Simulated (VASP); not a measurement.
# Nb (Im-3m) in VASP: a series of runs

Nb is run at these levels: PBEsol; tasks: single point, relaxation of cell and atoms.

All numbers are computed with VASP 6.6.1; they aren't measurements. Logs are shortened: lines on timing, memory, paths and dates and some standing lists are left out, and cuts for length are marked.

### 1 The cell of the first run

The structure is cubic, space group Im-3m (No. 229). The conventional cell has a = 3.272 Å, b = 3.272 Å, c = 3.272 Å, α = 90.00°, β = 90.00°, γ = 90.00°. Nb (site symmetry m-3m) has 14 Nb at 2.83 to 3.27 Å within 3.7 Å.

### 2 Single point, PBEsol

Contents of INCAR:

```
SYSTEM = Nb
ALGO = Fast ; EDIFF = 1E-6
ENCUT = 520 ; GGA = PS
ISIF = 2 ; ISMEAR = 0
LASPH = .True. ; LCHARG = .True.
LELF = .True. ; LREAL = .False.
LVHAR = .True. ; LWAVE = .False.
NBANDS = 12 ; NELM = 100
PREC = Accurate ; SIGMA = 0.1
```

Contents of KPOINTS:

```
k-points
0
Gamma
  18 18 18
  0 0 0
```

Contents of POSCAR:

```
Nb
1.0
   -1.6362194630      1.6362194630      1.6362194630
    1.6362194630     -1.6362194630      1.6362194630
    1.6362194630      1.6362194630     -1.6362194630
Nb
1
Direct
    0.0000000000      0.0000000000      0.0000000000
```

Potentials or basis: VASP PAW PBE potentials, release 64 (Nb_sv).

The run is started by

```sh
cat potpaw_PBE.64/Nb_sv/POTCAR > POTCAR
mpirun -np 1 vasp_std > vasp.out
```

OUTCAR:

```text
SYSTEM = Nb
   EDIFF = 1E-6
   ENCUT = 520
   GGA = PS
   ISIF = 2
   ISMEAR = 0
   LASPH = .True.
   LREAL = .False.
   NELM = 100
   PREC = Accurate

 ion  position               nearest neighbor table
   1  0.000  0.000  0.000-

  LATTYP: Found a body centered cubic cell.
 ALAT       =     3.2724389260

  Lattice vectors:

 A1 = (  -1.6362194630,   1.6362194630,   1.6362194630)
 A2 = (   1.6362194630,  -1.6362194630,   1.6362194630)
 A3 = (   1.6362194630,   1.6362194630,  -1.6362194630)

Analysis of symmetry for initial positions (statically):
=====================================================================
 Subroutine PRICEL returns:
 Original cell was already a primitive cell.

 Routine SETGRP: Setting up the symmetry group for a
 body centered cubic supercell.

 Subroutine GETGRP returns: Found 48 space group operations
[... 9 lines left out ...]

 Routine SETGRP: Setting up the symmetry group for a
 body centered cubic supercell.

 Subroutine GETGRP returns: Found 48 space group operations
[... 11 lines left out ...]
                                     Primitive cell

  volume of cell :      17.5220

  direct lattice vectors                    reciprocal lattice vectors
    -1.636219463  1.636219463  1.636219463     0.000000000  0.305582479  0.305582479
     1.636219463 -1.636219463  1.636219463     0.305582479  0.000000000  0.305582479
     1.636219463  1.636219463 -1.636219463     0.305582479  0.305582479  0.000000000

  length of vectors
     2.834015242  2.834015242  2.834015242     0.432158886  0.432158886  0.432158886

  position of ions in fractional coordinates (direct lattice)
     0.000000000  0.000000000  0.000000000

  ion indices of the primitive-cell ions
   primitive index   ion index
                 1           1

----------------------------------------------------------------------------------------

 KPOINTS: k-points

Automatic generation of k-mesh.
 Grid dimensions read from file:
 generate k-points for:   18   18   18

 Generating k-lattice:

  Cartesian coordinates                     Fractional coordinates (reciprocal lattice)
     0.000000000  0.016976804  0.016976804     0.055555556  0.000000000  0.000000000
     0.016976804  0.000000000  0.016976804     0.000000000  0.055555556  0.000000000
     0.016976804  0.016976804  0.000000000     0.000000000  0.000000000  0.055555556

  Length of vectors
     0.024008827  0.024008827  0.024008827

  Shift w.r.t. Gamma in fractional coordinates (k-lattice)
     0.000000000  0.000000000  0.000000000

 Subroutine IBZKPT returns following result:
 ===========================================

 Found    195 irreducible k-points:

 Following reciprocal coordinates:
            Coordinates               Weight
  0.000000  0.000000  0.000000      1.000000
  0.055556  0.000000  0.000000     12.000000
  0.111111  0.000000  0.000000     12.000000
  0.166667  0.000000  0.000000     12.000000
  0.222222  0.000000  0.000000     12.000000
  0.277778  0.000000  0.000000     12.000000
[... 16 lines left out ...]
  0.333333  0.111111  0.000000     48.000000
  0.388889  0.111111  0.000000     48.000000
 [... further k-points ...]
   k-points           NKPTS =    195   k-points in BZ     NKDIM =    195   number of bands    NBANDS=     12
   number of dos      NEDOS =    301   number of ions     NIONS =      1
   total plane-waves  NPLWV =  13824
   dimension x,y,z NGX =    24 NGY =   24 NGZ =   24
   dimension x,y,z NGXF=    48 NGYF=   48 NGZF=   48
   ions per type =               1
   NGX,Y,Z   is equivalent  to a cutoff of  14.08, 14.08, 14.08 a.u.
   NGXF,Y,Z  is equivalent  to a cutoff of  28.16, 28.16, 28.16 a.u.
 SYSTEM =  Nb
   PREC   = accura    normal or accurate (medium, high low for compatibility)
   ISTART =      0    job   : 0-new  1-cont  2-samecut
   ICHARG =      2    charge: 1-file 2-atom 10-const
   ISPIN  =      1    spin polarized calculation?
   LNONCOLLINEAR =      F non collinear calculations
   LSORBIT =      F    spin-orbit coupling
   LASPH  =      T    aspherical Exc in radial PAW
   ENCUT  =  520.0 eV  38.22 Ry    6.18 a.u.   5.27  5.27  5.27*2*pi/ulx,y,z
   NELM   =    100;   NELMIN=  2; NELMDL= -5     # of ELM steps
   EDIFF  = 0.1E-05   stopping-criterion for ELM
   LREAL  =      F    real-space projection
   EDIFFG = 0.1E-04   stopping-criterion for IOM
   NSW    =      0    number of steps for IOM
   IBRION =     -1    ionic relax: 0-MD 1-quasi-New 2-CG
   NFREE  =      0    steps in history (QN), initial steepest desc. (CG)
   ISIF   =      2    stress and relaxation
   ISYM   =      2    0-nonsym 1-usesym 2-fastsym
   POTIM  = 0.5000    time-step for ionic-motion
   TEBEG  =    0.0;   TEEND  =   0.0 temperature during run
   PSTRESS=    0.0 pullay stress
   NELECT =      13.0000    total number of electrons
   NUPDOWN=      -1.0000    fix difference up-down
   EMIN   =  10.00;   EMAX   =-10.00  energy-range for DOS
   EFERMI =   0.00;   METHOD = LEGACY
   ISMEAR =     0;   SIGMA  =   0.10  broadening in eV -4-tet -1-fermi 0-gaus
   EFERMI_NEDOS =   21; number of points for ismear=-14 and -15
   IALGO  =     68    algorithm
   IMIX   =      4    mixing-type and parameters
     AMIX     =   0.40;   BMIX     =  1.00
     AMIX_MAG =   1.60;   BMIX_MAG =  1.00
  volume/ion in A,a.u.               =      17.52       118.24
  Fermi-wavevector in a.u.,A,eV,Ry     =   1.482044  2.800657 29.884572  2.196454
  Thomas-Fermi vector in A             =   2.595879
   LORBIT       =      0    0 simple, 1 ext, 2 COOP (PROOUT), +10 PAW based schemes
   GGA     = PS    functional components
   LHFCALC =     F    Hartree Fock is set to
   AEXX    =    0.0000 exact exchange contribution
   IVDW    =     0    specifies the selected vdW correction
   LEPSILON=     F    determine dielectric tensor
   LRPA    =     F    only Hartree local field effects (RPA)
 non-spin polarized calculation
 RMM-DIIS sequential band-by-band and
 Gauss-broadening in eV      SIGMA  =   0.10
  energy-cutoff  :      520.00
  volume of cell :       17.52
 maximum number of plane-waves:       490
 NGX is ok and might be reduce to    24
   NGX = 11   NGY = 11   NGZ = 11

 number of electron      13.0000001 magnetization

 Free energy of the ion-electron system (eV)
  ---------------------------------------------------
  ext. energy  EPLUGINS =         0.00000000
  ---------------------------------------------------
  free energy    TOTEN  =       -10.95556469 eV

  energy without entropy =      -10.94769590  energy(sigma->0) =      -10.95163029

 E-fermi :  11.4164     XC(G=0): -12.7732

 val. band max:       11.4140375624   @ k =   0.2778   0.1111   0.0556
 cond. band min:      11.4182811629   @ k =   0.3333   0.1667   0.1667
 fundamental gap:      0.0042436004
 Fermi energy:        11.4164346892

 k-point     1 :       0.0000    0.0000    0.0000
  band No.  band energies     occupation
      1     -42.8049      2.00000
      2     -18.0579      2.00000
      3     -18.0579      2.00000
      4     -18.0579      2.00000
      5       5.4101      2.00000
      6      11.7885      0.00000
      7      11.7885      0.00000
      8      11.7885      0.00000
      9      14.7917      0.00000
     10      14.7917      0.00000
     11      25.7195      0.00000
     12      25.7195      0.00000

 k-point     2 :       0.0556    0.0000    0.0000
  band No.  band energies     occupation
      1     -42.7968      2.00000
      2     -18.1068      2.00000
      3     -18.0726      2.00000
      4     -18.0584      2.00000
      5       5.5430      2.00000
      6      11.7055      0.00004
      7      11.7696      0.00000
      8      11.9157      0.00000
      9      14.6599      0.00000
     10      14.7913      0.00000
     11      25.8326      0.00000
     12      25.9506      0.00000

 k-point     3 :       0.1111    0.0000    0.0000
  band No.  band energies     occupation
      1     -42.7733      2.00000
      2     -18.2459      2.00000
      3     -18.1148      2.00000
      4     -18.0597      2.00000
      5       5.9226      2.00000
      6      11.4764      0.39662
      7      11.6887      0.00012
      8      12.2922      0.00000
      9      14.3801      0.00000
     10      14.7970      0.00000
     11      26.1118      0.00000
     12      26.6158      0.00000

 k-point     4 :       0.1667    0.0000    0.0000
  band No.  band energies     occupation
      1     -42.7371      2.00000
      2     -18.4546      2.00000
      3     -18.1786      2.00000
      4     -18.0617      2.00000
      5       6.4879      2.00000
      6      11.1503      1.99983
      7      11.5152      0.16244
      8      12.9038      0.00000
      9      14.1811      0.00000
     10      14.8260      0.00000
     11      26.3562      0.00000
     12      27.6615      0.00000

 k-point     5 :       0.2222    0.0000    0.0000
  band No.  band energies     occupation
      1     -42.6923      2.00000
      2     -18.7039      2.00000
      3     -18.2560      2.00000
      4     -18.0642      2.00000
      5       7.1139      2.00000
      6      10.7843      2.00000
      7      11.3353      1.74908
      8      13.7248      0.00000
      9      14.1888      0.00000
     10      14.8956      0.00000
     11      26.2177      0.00000
     12      27.9513      0.00000
[... 228 lines left out ...]
      1     -42.6294      2.00000
      2     -18.9944      2.00000
      3     -18.3548      2.00000
      4     -18.1260      2.00000
      5       7.9438      2.00000
      6      10.4373      2.00000
      7      10.9713      2.00000
      8      14.0246      0.00000
      9      15.2575      0.00000
     10      15.3893      0.00000
     11      25.9253      0.00000
     12      27.2568      0.00000

 k-point    22 :       0.2778    0.1111    0.0000
  band No.  band energies     occupation
      1     -42.5865      2.00000
      2     -19.1945      2.00000
      3     -18.4459      2.00000
      4     -18.1314      2.00000
      5       8.1388      2.00000
      6      10.1568      2.00000
      7      11.3560      1.60756
      8      14.2918      0.00000
      9      15.4660      0.00000
     10      16.4560      0.00000
     11      24.9898      0.00000
     12      26.2956      0.00000

 k-point    23 :       0.3333    0.1111    0.0000
  band No.  band energies     occupation
      1     -42.5513      2.00000
      2     -19.3540      2.00000
      3     -18.5206      2.00000
      4     -18.1352      2.00000
      5       8.0850      2.00000
      6       9.9519      2.00000
      7      12.0139      0.00000
      8      14.5670      0.00000
      9      15.6158      0.00000
     10      17.5611      0.00000
     11      24.2183      0.00000
     12      25.1221      0.00000

 k-point    24 :       0.3889    0.1111    0.0000
  band No.  band energies     occupation
      1     -42.5282      2.00000
      2     -19.4566      2.00000
      3     -18.5694      2.00000
      4     -18.1376      2.00000
      5       7.9807      2.00000
      6       9.8260      2.00000
      7      12.6238      0.00000
      8      14.6893      0.00000
      9      15.8240      0.00000
     10      18.4310      0.00000
     11      23.6473      0.00000
     12      24.2236      0.00000

 [... further k-points ...]
[... 5 lines left out ...]
  --------------------------------------------------------------------------------------
  -------------------------------------------------------------------------------------
  Total       -0.0325724     -0.0325724     -0.0325724      0.0000000      0.0000000      0.0000000
  in kB       -2.9783537     -2.9783537     -2.9783537      0.0000000      0.0000000      0.0000000
  external PRESSURE =      -2.9783537 kB  Pullay stress =       0.0000000 kB

 VOLUME and BASIS-vectors are now :
 -----------------------------------------------------------------------------
  energy-cutoff  :      520.00
  volume of cell :       17.52
      direct lattice vectors                 reciprocal lattice vectors
    -1.636219463  1.636219463  1.636219463     0.000000000  0.305582479  0.305582479
     1.636219463 -1.636219463  1.636219463     0.305582479  0.000000000  0.305582479
     1.636219463  1.636219463 -1.636219463     0.305582479  0.305582479  0.000000000

 POSITION                                       TOTAL-FORCE (eV/Angst)
 -----------------------------------------------------------------------------------
      0.00000      0.00000      0.00000        -0.000000     -0.000000     -0.000000
 -----------------------------------------------------------------------------------
    total drift:                                0.000000     -0.000000     -0.000000

  FREE ENERGIE OF THE ION-ELECTRON SYSTEM (eV)
  ---------------------------------------------------
  free  energy   TOTEN  =       -10.9555646902 eV

  energy  without entropy=      -10.9476958952  energy(sigma->0) =      -10.95163029
```

Run time: 53 s. Hardware: 1 thread of Intel Xeon Platinum 8259CL at 2.50GHz (Skylake/Cascade Lake), shared host; peak memory 0.16 GiB.

What came out:

- Free energy: -10.9556 eV
- Pressure: -0.3 GPa

Caveat: the PAW data sets were made with another functional, which shifts forces and pressure a little.

### 3 Relaxation of cell and atoms, PBEsol

This run uses another cell than the first one, of 17.57 Å³/atom, 1.003 times its volume.

Contents of INCAR:

```
SYSTEM = Nb
ALGO     = Normal         ! electronic algorithm
EDIFF    = 1E-6           ! SCF threshold, eV
EDIFFG   = -0.01          ! ionic threshold
ENCUT    = 600            ! plane-wave cutoff, eV
GGA      = PS             ! functional
IBRION   = 2              ! ionic algorithm
ISIF     = 3              ! what is computed and relaxed
ISMEAR   = 0              ! smearing method
LASPH    = .True.         ! aspherical terms in the spheres
LCHARG   = .False.        ! write CHGCAR
LREAL    = .False.        ! projectors in reciprocal space
LWAVE    = .False.        ! write WAVECAR
NELM     = 100            ! most SCF steps
NSW      = 80             ! ionic steps
PREC     = Accurate       ! precision mode
SIGMA    = 0.1            ! smearing width, eV
```

KPOINTS is that of step 2.

Contents of POSCAR:

```
Nb
1.0
   -1.6376092630      1.6376092630      1.6376092630
    1.6376092630     -1.6376092630      1.6376092630
    1.6376092630      1.6376092630     -1.6376092630
Nb
1
Direct
    0.0000000000      0.0000000000      0.0000000000
```

Potentials or basis: VASP PAW PBE potentials, release 64 (Nb_sv).

The run is started by

```sh
cat potpaw_PBE.64/Nb_sv/POTCAR > POTCAR
mpirun -np 1 vasp_std > vasp.out
```

Run time: 35 s. Hardware: 1 thread of Intel Xeon Platinum 8488C (Sapphire Rapids), shared host; peak memory 0.17 GiB.

Results (log left out):

```yaml
Free_energy: -10.9558 eV
Relaxed_volume: 17.50 Å³/atom
Relaxed_cell: a = 2.833 Å, b = 2.833 Å, c = 2.833 Å, α = 109.47°, β = 109.47°, γ = 109.47°
Space_group_after_relaxing_to_0.05_Å: Im-3m (No. 229)
Energy_gained_by_relaxing: 0.2 meV/atom
Ionic_steps: 3
Pressure_after_relaxing: 0.0 GPa
```

The path:
```
step  energy change (eV)  largest force (eV/Å)  pressure (GPa)  volume (Å³)
   1              0.0000                0.0000           -0.72        17.57
   2              0.0004                0.0000            1.38        17.37
   3             -0.0002                0.0000           -0.02        17.50
```

Final structure:
```
Nb
1.0
    -1.63547    1.63547    1.63547
     1.63547   -1.63547    1.63547
     1.63547    1.63547   -1.63547
Nb
1
Direct
  0.00000 0.00000 0.00000
```

Levels at points of the mesh, in eV from the Fermi level:
```tsv
k point	band 4	band 5	band 6	band 7	band 8	band 9
(0.00, 0.00, 0.00)	-29.47	-6.01	0.37	0.37	0.37	3.38
(0.50, 0.00, 0.00)	-29.49	-3.85	-1.74	2.44	3.43	4.14
(0.50, 0.50, 0.50)	-30.49	-3.89	-3.89	5.86	5.86	5.86
```

Caveat: the PAW data sets were made with another functional, which shifts forces and pressure a little.
